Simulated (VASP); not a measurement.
Input of a VASP 6.6.1 run:

The input INCAR:

```
PREC     = Accurate       # precision mode
ENCUT    = 400            # plane-wave cutoff, eV
EDIFF    = 1E-6           # SCF threshold, eV
ISMEAR   = 0              # smearing method
SIGMA    = 0.05           # smearing width, eV
LREAL    = False          # projectors in reciprocal space
LASPH    = True           # aspherical terms in the spheres
NELM     = 120            # most SCF steps
ALGO     = Normal         # electronic algorithm
ISIF     = 2              # what is computed and relaxed
LWAVE    = False          # write WAVECAR
LCHARG   = True           # write CHGCAR
LDIPOL   = True         
IDIPOL   = 3            
DIPOL    = 0.5 0.5 0.283
GGA      = PE             # functional
IVDW     = 12             # dispersion correction
LELF     = True           # ELF
LVHAR    = True         
LVACPOTAV= True         
NBANDS   = 26             # bands
GGA_COMPAT= False        
NELMDL   = -8
```

File KPOINTS:

```
Automatic mesh
0
Gamma
  9 9 1
```

File POSCAR:

```
GaP
1.0
    3.8511296032      0.0000000000      0.0000000000
   -1.9255648016      3.3351760696      0.0000000000
    0.0000000000      0.0000000000     21.2288384311
P Ga
2 2
Direct
    0.0000000000      0.0000000000      0.1884229329
    0.3333333333      0.6666666667      0.3463227147
    0.3333333333      0.6666666667      0.2254531520
    0.6666666667      0.3333333333      0.3734937480
```

Potentials or basis: VASP PAW PBE potentials, release 64 (P, Ga_d).

Launch:

```bash
$ cat potpaw_PBE.64/P/POTCAR potpaw_PBE.64/Ga_d/POTCAR > POTCAR
$ mpirun -np 1 vasp_std > vasp.out
```

(1) Estimate the band gap on the k mesh.

(2) Estimate the dispersion energy per atom.

(3) Estimate the largest force.

## Answers

(1) 0.06 eV (least direct gap 0.43 eV).

(2) -0.207 eV.

(3) 0.764 eV/Å.

Caveat: semilocal functionals underestimate gaps, and a narrow one can read as zero.

Time and hardware: the PBE+D3(BJ) single point behind this (4 atoms in its input) needed 2 min (wall time) on one MPI rank of Intel Xeon (Emerald Rapids). The host was shared, so the time is rough.
